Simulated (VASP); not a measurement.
Write the native input for VASP 6.6.1 that does the following.

- Task: single point
- Functional: PBE
- Potentials or basis: VASP PAW PBE potentials, release 64 (Re, S)
- Cutoff: 600 eV
- k mesh: 14 × 14 × 14
- Occupations: gaussian, width 0.1 eV
- Spin: no spin polarisation
- Dipole correction: no
- Further INCAR settings: ALGO = Normal; EDIFF = 1e-06; NBANDS = 14

The structure of ReS lies in POSCAR:

```
ReS
1.0
    0.0000000000      2.4284299190      2.4284299190
    2.4284299190      0.0000000000      2.4284299190
    2.4284299190      2.4284299190      0.0000000000
Re S
1 1
Direct
    0.0000000000      0.0000000000      0.0000000000
    0.5000000000      0.5000000000      0.5000000000
```

One way to write it, as run:

INCAR

```
SYSTEM = ReS
PREC = Accurate
ENCUT = 600
EDIFF = 1E-6
ISMEAR = 0
SIGMA = 0.1
LREAL = .FALSE.
LASPH = .TRUE.
NELM = 120
ALGO = Normal
ISIF = 2
LWAVE = .FALSE.
LCHARG = .FALSE.
GGA = PE
NBANDS = 14
GGA_COMPAT = .FALSE.
```

KPOINTS

```
Automatic mesh
0
G
  14 14 14
  0 0 0
```

Potentials or basis: VASP PAW PBE potentials, release 64 (Re, S).

The run is started by

```sh
$ cat potpaw_PBE.64/Re/POTCAR potpaw_PBE.64/S/POTCAR > POTCAR
$ mpirun -np 1 vasp_std > vasp.out
```

Results of the run:

The pressure is 10.5 GPa and the band gap on the k mesh is zero (an odd number of electrons rules out a gap without spin polarisation).

Caveat: the cell stands under pressure; spin-orbit coupling is left out, which moves the levels of the heavy elements; an odd number of electrons without spin polarisation forces a metal; a magnetic or distorted state may lie lower.

It took 51 s on 1 thread of Intel(R) Xeon(R) Processor (Emerald Rapids), on a shared host, peak memory 0.2 GiB.
